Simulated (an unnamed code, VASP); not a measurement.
# One calculation of InAs, two programs

Contents of INCAR:

```
SYSTEM = InAs
PREC     = Accurate       ! precision mode
ENCUT    = 400            ! plane-wave cutoff, eV
EDIFF    = 1E-6           ! SCF threshold, eV
ISMEAR   = 0              ! smearing method
SIGMA    = 0.05           ! smearing width, eV
LREAL    = .False.        ! projectors in reciprocal space
LASPH    = .True.         ! aspherical terms in the spheres
NELM     = 120            ! most SCF steps
ALGO     = Normal         ! electronic algorithm
ISIF     = 2              ! what is computed and relaxed
LWAVE    = .False.        ! write WAVECAR
LCHARG   = .False.        ! write CHGCAR
LDIPOL   = .True.       
IDIPOL   = 3            
DIPOL    = 0.5 0.5 0.387
GGA      = PE             ! functional
IVDW     = 12             ! dispersion correction
NBANDS   = 26             ! bands
GGA_COMPAT= .False.      
NELMDL   = -8
```

The input KPOINTS:

```
regular mesh
0
Gamma
  6 6 1
  0 0 0
```

POSCAR

```
InAs
1.0
    4.3353559979      0.0000000000      0.0000000000
   -2.1676779990      3.7545284287      0.0000000000
    0.0000000000      0.0000000000     18.8390615430
In As
2 2
Direct
    0.3333333333      0.6666666667      0.2744048986
    0.6666666667      0.3333333333      0.5350086850
    0.6666666667      0.3333333333      0.2388654015
    1.0000000000      0.0000000000      0.4994691880
```

Input for the unnamed code:

```yaml
crystal:
  lattice:
    - [4.3353559979, 0.0, 0.0]
    - [-2.167677999, 3.7545284287, 0.0]
    - [0.0, 0.0, 18.839061543]
  atoms:
    - { symbol: In, position: [0.3333333333, 0.6666666667, 0.2744048986] }
    - { symbol: As, position: [0.6666666667, 0.3333333333, 0.2388654015] }
    - { symbol: In, position: [0.6666666667, 0.3333333333, 0.535008685] }
    - { symbol: As, position: [1.0, 0.0, 0.499469188] }
basis:
  ecutwfc: 420
kpoints:
  mp_grid: { grid: [6, 6, 1] }
hamiltonian:
  xc: pbe
  pseudopotentials: { kind: paw, paw: { folder: soft_1 } }
  dispersion: d3bj
scf:
  occupations: { method: gaussian, width: 0.05 }
output:
  forces: true
  eigenvalues: true
efield:
  axis: 3
  dipole_correction: true
  ramp_width: 0.04
```

Alike in both runs: task single point; functional PBE; dispersion D3(BJ); k mesh 6 × 6 × 1; occupations gaussian, width 0.05 eV; no spin polarisation.

|  | VASP | unnamed code |
| --- | --- | --- |
| version | VASP 6.6.1 | unnamed code |
| potentials or method | VASP PAW PBE potentials, release 64 (In_d, As), cutoff 400 eV | scalar-relativistic, plane waves, PAW |
| valence electrons in the cell | 36 | 56 |

```csv
,VASP,unnamed code,unnamed code less VASP
gap on the k mesh at the Fermi level (eV),0.11,0.12,+0.002
least direct gap on the mesh (eV),0.11,0.12,+0.002
rms of the force components (eV/Å),0.044,0.043,-0.0007
```

VASP's potentials hold 36 valence electrons a cell and the unnamed code's 56, so a difference there can come from the potentials and not from the codes.

How long it took:

|  | unnamed code | VASP |
| --- | --- | --- |
| wall time | 9.2 s | not given |
| run on | 1 thread | 1 core |
| processor | Intel Xeon Platinum 8488C (Sapphire Rapids) | Intel Xeon Platinum 8488C (Sapphire Rapids) |
| launch command | `dft run input.yaml --threads 1 --pin off --max-ram 3072MiB --backend cpu --events-out ev --progress --plain --runs-dir out` | `mpirun -np 1 vasp_std > vasp.out` |

Each time is that of a single run on a shared host, so it is rough. A run may also have computed things that aren't shown. The unnamed code was a development build. These times show the scale of the cost.
